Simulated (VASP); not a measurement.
Here is a VASP 6.6.1 calculation.

File INCAR:

```
ALGO = Normal
EDIFF = 1E-6
ENCUT = 520
ISIF = 2
ISMEAR = 0
ISYM = 0
LASPH = True
LCHARG = True
LELF = True
LREAL = Auto
LVHAR = True
LWAVE = False
NBANDS = 84
NELM = 100
PREC = Accurate
SIGMA = 0.05
```

Contents of KPOINTS:

```
k-points
0
Gamma
  5 5 3
```

The input POSCAR:

```
LiNbO3
1.0
   -5.1456823027      0.0000000000      0.0000000000
   -2.5728411514     -4.4562915940      0.0000000000
   -2.5728411514     -1.4854305313     10.7395853001
Li Nb O
4 4 12
Direct
    0.3581929685      0.3581929685      0.6754210946
    0.8349146022      0.8349146022      0.2452561933
    0.1883637640      0.1883637640      0.1849087079
    0.7116421303      0.7116421303      0.6150736092
    0.4496452841      0.4496452841      0.4010641478
    0.9729236503      0.9729236503      0.8312290490
    0.0969114484      0.0969114484      0.4592656547
    0.5736330822      0.5736330822      0.0291007535
    0.5935953751      0.8572057729      0.1017914568
    0.1168737414      0.3804841392      0.5319563580
    0.1974073952      0.5935953751      0.1017914568
    0.7206857615      0.1168737414      0.5319563580
    0.8572057729      0.1974073952      0.1017914568
    0.3804841392      0.7206857615      0.5319563580
    0.9529613574      0.6893509596      0.7585383457
    0.4296829911      0.1660725933      0.3283734445
    0.3491493373      0.9529613574      0.7585383457
    0.8258709710      0.4296829911      0.3283734445
    0.6893509596      0.3491493373      0.7585383457
    0.1660725933      0.8258709710      0.3283734445
```

Potentials or basis: VASP PAW LDA potentials, release 64 (Li_sv, Nb_sv, O).

Command:

```console
$ cat potpaw_LDA.64/Li_sv/POTCAR potpaw_LDA.64/Nb_sv/POTCAR potpaw_LDA.64/O/POTCAR > POTCAR
$ mpirun -np 1 vasp_std > vasp.out
```

Task: Predict the largest force.

Result: 3.396 eV/Å.

Task: Predict the band gap on the k mesh.

Result: 1.58 eV (least direct gap 1.82 eV).

Forces in eV/Å, atoms in the order of the input:
```
Li  -0.002 -0.001  0.022
Li   0.001  0.001 -0.476
Li  -0.001  0.000 -0.021
Li  -0.001  0.000  0.478
Nb  -0.001 -0.001  0.015
Nb  -0.001  0.000 -3.147
Nb   0.000  0.001 -0.017
Nb   0.002  0.001  3.144
O    1.888  1.968 -2.020
O   -0.035 -0.036  0.024
O   -2.645  0.655 -2.016
O    0.049 -0.015  0.021
O    0.758 -2.622 -2.020
O   -0.014  0.049  0.022
O   -1.888 -1.968  2.021
O    0.040  0.035 -0.022
O    2.648 -0.654  2.018
O   -0.052  0.014 -0.023
O   -0.759  2.620  2.018
O    0.013 -0.047 -0.022
```

Caveat: the cell differs from its parent crystal (the distance across one plane changed); an odd mesh through Γ misses points on the zone boundary, where band edges can lie; forces of over 1 eV/Å act on the atoms, so gaps and moduli don't describe the material at rest.

The LDA single point behind this (20 atoms in its input) took 60 min on one MPI rank of Intel Xeon 8259CL. The host was shared with other jobs, which can slow a run.
